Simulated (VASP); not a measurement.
La36CO54 (a cell with a defect), 91 atoms in the cell. The cell holds a defect, 91 atoms: a = 11.822 Å, b = 11.822 Å, c = 12.376 Å, α = 90.00°, β = 90.00°, γ = 120.00°. 

| Item | Value |
| --- | --- |
| Program | VASP 6.6.1 |
| Task | single point |
| Functional | HSE06 |
| Potentials or basis | VASP PAW PBE potentials, release 64 (La, O, C) |
| Cutoff | 520 eV |
| k mesh | 1 × 1 × 1 |
| Occupations | fermi-dirac, width 0.01 eV |
| Spin | no spin polarisation |
| Dipole correction | no |
| Grid for exact exchange (PRECFOCK) | Fast |
| Further INCAR settings | LREAL = Auto; ALGO = Normal; EDIFF = 1e-06; NBANDS = 413 |
| Share of exact exchange | 0.25 |
| Screening parameter | 0.2079 1/Å |

Potentials or basis: VASP PAW PBE potentials, release 64 (La, O, C).

Run with:

```sh
$ cat potpaw_PBE.64/La/POTCAR potpaw_PBE.64/O/POTCAR potpaw_PBE.64/C/POTCAR > POTCAR
$ cp INCAR.step1 INCAR
$ mpirun -np 8 vasp_gam > vasp.out
$ cp INCAR.step2 INCAR
$ mpirun -np 8 vasp_gam > vasp.out
```

Hardware: 8 MPI ranks on Intel(R) Xeon(R) Platinum 8375C CPU @ 2.90GHz (Ice Lake), with other jobs on the host.

Task: How long does it take, and how much memory?

Result: Wall time 44 min on 8 MPI ranks on Intel(R) Xeon(R) Platinum 8375C CPU @ 2.90GHz (Ice Lake), on a shared host, peak memory 1.1 GiB a rank. Counts: k points 1.
